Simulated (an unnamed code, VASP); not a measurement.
## One calculation of SiO2, two programs

The input POSCAR:

```
SiO2
1.0
    4.5974141045      0.0000000000      0.0000000000
    0.0000000000      4.5974141045      0.0000000000
    0.0000000000      0.0000000000      6.0892606596
Si O
4 8
Direct
    0.1594978313      0.1594978313      0.0000000000
    0.3405021687      0.6594978313      0.7500000000
    0.6594978313      0.3405021687      0.2500000000
    0.8405021687      0.8405021687      0.5000000000
    0.6813206687      0.7216190459      0.7180141035
    0.3186793313      0.2783809541      0.2180141035
    0.7216190459      0.6813206687      0.2819858965
    0.2216190459      0.8186793313      0.9680141035
    0.2783809541      0.3186793313      0.7819858965
    0.1813206687      0.7783809541      0.5319858965
    0.8186793313      0.2216190459      0.0319858965
    0.7783809541      0.1813206687      0.4680141035
```

INCAR.step1

```
ALGO = Normal
EDIFF = 1E-4
ENCUT = 520
GGA = PE
ISMEAR = 0
LASPH = True
LCHARG = False
LREAL = False
LWAVE = True
NBANDS = 44
NELM = 80
PREC = Accurate
SIGMA = 0.02
```

File INCAR.step2:

```
ALGO = Normal
EDIFF = 1E-6
ENCUT = 520
ISIF = 2
ISMEAR = 0
ISTART = 1
LASPH = True
LCHARG = False
LMIXTAU = True
LREAL = False
LWAVE = False
METAGGA = R2SCAN
NBANDS = 44
NELM = 80
PREC = Accurate
SIGMA = 0.02
```

The input KPOINTS:

```
k-points
0
Gamma
  6 6 4
```

Input for the unnamed code:

```yaml
crystal:
  lattice:
    - [4.5974141045, 0.0, 0.0]
    - [0.0, 4.5974141045, 0.0]
    - [0.0, 0.0, 6.0892606596]
  atoms:
    - { symbol: Si, position: [0.1594978313, 0.1594978313, 0.0] }
    - { symbol: Si, position: [0.3405021687, 0.6594978313, 0.75] }
    - { symbol: Si, position: [0.6594978313, 0.3405021687, 0.25] }
    - { symbol: Si, position: [0.8405021687, 0.8405021687, 0.5] }
    - { symbol: O, position: [0.6813206687, 0.7216190459, 0.7180141035] }
    - { symbol: O, position: [0.3186793313, 0.2783809541, 0.2180141035] }
    - { symbol: O, position: [0.7216190459, 0.6813206687, 0.2819858965] }
    - { symbol: O, position: [0.2216190459, 0.8186793313, 0.9680141035] }
    - { symbol: O, position: [0.2783809541, 0.3186793313, 0.7819858965] }
    - { symbol: O, position: [0.1813206687, 0.7783809541, 0.5319858965] }
    - { symbol: O, position: [0.8186793313, 0.2216190459, 0.0319858965] }
    - { symbol: O, position: [0.7783809541, 0.1813206687, 0.4680141035] }
basis:
  ecutwfc: 500
kpoints:
  mp_grid: { grid: [6, 6, 4] }
  band_path: { path: [VBM, CBM], npoints: 2 }
hamiltonian:
  xc: r2scan
scf:
  occupations: { method: gaussian, width: 0.02 }
output:
  forces: true
  stress: true
  eigenvalues: true
checkpoint:
  read: start.run
  write: ck
  compress: false
  write_wavefunctions: false
  write_every: 100000
```

Alike in both runs: task single point; functional r2SCAN; k mesh 6 × 6 × 4; occupations gaussian, width 0.02 eV; no spin polarisation.

```csv
,VASP,unnamed code
version,VASP 6.6.1,unnamed code
potentials or method,"VASP PAW PBE potentials, release 64 (Si, O)","scalar-relativistic, plane waves, PAW"
plane-wave cutoff (eV),520,500
valence electrons in the cell,64,64
```

VASP gave:

| Quantity | Value |
| --- | --- |
| gap on the k mesh at the Fermi level (eV) | 6.86 |
| least direct gap on the mesh (eV) | 6.86 |
| pressure (GPa) | 10.4 |
| traceless stress, the component that is largest in VASP (GPa) | -0.08 |
| rms of the force components (eV/Å) | 0.015 |

What did the unnamed code give for the same quantities?

gap on the k mesh at the Fermi level (eV): 6.86; least direct gap on the mesh (eV): 6.86; pressure (GPa): 10.0; traceless stress, the component that is largest in VASP (GPa): -0.03; rms of the force components (eV/Å): 0.004.

VASP's potentials were made for PBE, not for r2SCAN. Atom by atom the forces differ by 0.016 eV/Å (rms over components).

How long it took:

- unnamed code: 18 s of wall time on 2 threads of an Intel Xeon 6975P-C (Granite Rapids), started by `dft run input.yaml --threads 2 --pin off --max-ram 5120MiB --backend cpu --events-out ev --progress --plain --runs-dir out`.

Each time is that of a single run on a host shared with other jobs, which can slow it. A run may also have computed things that aren't shown. The unnamed code was a development build. These times show the scale of the cost.
